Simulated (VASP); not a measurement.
Write the native input for VASP 6.6.1 that does the following.

| Property | Result |
| --- | --- |
| Task | single point |
| Functional | PBEsol |
| Potentials or basis | VASP PAW PBE potentials, release 64 (Na_pv, Te, Sc_sv) |
| Cutoff | 520 eV |
| k mesh | 4 × 4 × 2 |
| Occupations | fermi-dirac, width 0.05 eV |
| Spin | no spin polarisation |
| Dipole correction | no |
| Further INCAR settings | ALGO = Normal; EDIFF = 1e-07; NBANDS = 40 |

The structure of NaScTe2 lies in POSCAR:

```
NaScTe2
1.0
    4.1562345531     -0.0000505004     -0.0001099906
    0.0001470378      5.9464143183      0.0014096983
    0.0002807151      0.0021995691      9.1041482683
Na Te Sc
2 4 2
Direct
    0.0005985541     -0.0015046773      0.8933111122
    0.4998432927      0.4989072048      0.1065635180
    0.0001928877      0.4984899725      0.8383770330
    0.5002857776     -0.0010903157      0.1615541618
    0.0001710007      0.4987873368      0.3957652810
    0.5002299506     -0.0011123559      0.6040821695
    0.0001816224     -0.0013403670      0.3759735152
    0.5002848355      0.4991100511      0.6240004245
```

One way to write it, as run:

INCAR

```
PREC     = Accurate       # precision mode
ENCUT    = 520            # plane-wave cutoff, eV
EDIFF    = 1E-7           # SCF threshold, eV
ISMEAR   = -1             # smearing method
SIGMA    = 0.05           # smearing width, eV
LREAL    = F              # projectors in reciprocal space
LASPH    = T              # aspherical terms in the spheres
NELM     = 60             # most SCF steps
ALGO     = Normal         # electronic algorithm
ISIF     = 2              # what is computed and relaxed
LWAVE    = F              # write WAVECAR
LCHARG   = F              # write CHGCAR
GGA      = PS             # functional
NBANDS   = 40             # bands
```

KPOINTS

```
Automatic mesh
0
Gamma
  4 4 2
```

Potentials or basis: VASP PAW PBE potentials, release 64 (Na_pv, Te, Sc_sv).

Launch:

```bash
$ cat potpaw_PBE.64/Na_pv/POTCAR potpaw_PBE.64/Te/POTCAR potpaw_PBE.64/Sc_sv/POTCAR > POTCAR
$ mpirun -np 1 vasp_std > vasp.out
```

It gave:

* Pressure: 0.1 GPa
* Largest force: 0.018 eV/Å
* Band gap on the k mesh: 0.46 eV, indirect (least direct gap 0.50 eV)

Caveat: the PAW data sets were made with another functional, which shifts forces and pressure a little; spin-orbit coupling is left out, which moves the levels of the heavy elements.

Wall time 5.1 min on 1 thread of Intel Xeon 8259CL, with other jobs on the host, peak memory 0.42 GiB.
